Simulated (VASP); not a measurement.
Wanted: the native input for a VASP 6.6.1 run.

- Task: single point
- Functional: PBE
- Dispersion: D3(BJ)
- Potentials or basis: VASP PAW PBE potentials, release 64 (C, F)
- Cutoff: 520 eV
- k mesh: 1 × 1 × 1
- Occupations: fermi-dirac, width 0.02 eV
- Spin: no spin polarisation
- Dipole correction: no
- Further INCAR settings: LREAL = Auto; ALGO = Normal; EDIFF = 1e-06; NBANDS = 154

The structure of CF4 lies in POSCAR:

```
CF4
1.0
    8.9958830000      0.0000000000      0.0000000000
    0.0000000000      8.9958830000      0.0000000000
    0.0000000000      0.0000000000      8.9958830000
C F
8 32
Direct
    1.0477014874      0.3187569247      0.6576786292
    0.4494833915      0.5754410101      1.0000574707
    0.0524017487      0.2982808914      0.1864074933
    0.2484803326      0.8815365873      0.5850676359
    0.8142724844      0.6422826975      0.4483828880
    0.9326488573      0.8640508108      0.0495560025
    0.5226168460      0.1105061060      0.1718008115
    0.6214954107      0.1085830040      0.7231752569
    0.9365728745      0.3006819898      0.5590112722
    1.0828620159      0.1993022808      0.7218079648
    1.1706910817      0.3828306793      0.5914927973
    1.0037480479      0.4180801373      0.7633825384
    0.5594781524      0.6573451433      0.9335937339
    0.5192375223      0.4722715936      1.0870861704
    0.3576636112      0.6702510471      1.0751807243
    0.3693911982      0.4970162462      0.9060033351
    0.1208552846      0.4265062140      0.1983907527
   -0.0911416923      0.3404446234      0.1922879611
    0.0791695490      0.2422886114      0.0475106224
    0.0996233499      0.2055051183      0.2884652902
    0.3293173110      0.8636617439      0.7153383387
    0.1088942575      0.9263459740      0.6118910173
    0.3127097140      0.9872293804      0.5064538967
    0.2388537067      0.7549231132      0.5062315728
    0.7961864333      0.7732759530      0.3836088131
    0.9531804716      0.6129359397      0.4452592369
    0.7770888083      0.6586902031      0.5944385893
    0.7295003726      0.5362675348      0.3867658128
    1.0081389453      0.8680526414     -0.0817040417
    0.9408081452      0.9941436544      0.1160864364
    0.7957529016      0.8223094942      0.0230661070
    1.0045706464      0.7604589788      0.1367403289
    0.6417602363      0.1849179230      0.1173981476
    0.4545301445      0.1968678339      0.2702680771
    0.4354436357      0.0768462640      0.0617838182
    0.5720283379     -0.0162741112      0.2440227380
    0.7377374739      0.1914542463      0.7860484624
    0.5866127872     -0.0045131756      0.8091256856
    0.5048531645      0.1909095527      0.7042666073
    0.6703177442      0.0578042200      0.5897364383
```

One way to write it, as run:

INCAR

```
PREC = Accurate
ENCUT = 520
EDIFF = 1E-6
ISMEAR = -1
SIGMA = 0.02
LREAL = Auto
LASPH = T
NELM = 80
ALGO = Normal
ISIF = 2
LWAVE = F
LCHARG = F
GGA = PE
IVDW = 12
NBANDS = 154
```

KPOINTS

```
regular mesh
0
Gamma
  1 1 1
```

Potentials or basis: VASP PAW PBE potentials, release 64 (C, F).

The run is started by

```bash
$ cat potpaw_PBE.64/C/POTCAR potpaw_PBE.64/F/POTCAR > POTCAR
$ mpirun -np 1 vasp_gam > vasp.out
```

It gave:

* Pressure: 0.9 GPa
* Largest force: 3.945 eV/Å
* Band gap on the k mesh: 8.52 eV
* Dispersion energy per atom: -0.029 eV

Caveat: the k points lie up to 0.70 Å⁻¹ apart.

It took 92 s on 1 thread of Intel(R) Xeon(R) 6975P-C (Granite Rapids), on a shared host, peak memory 0.65 GiB.
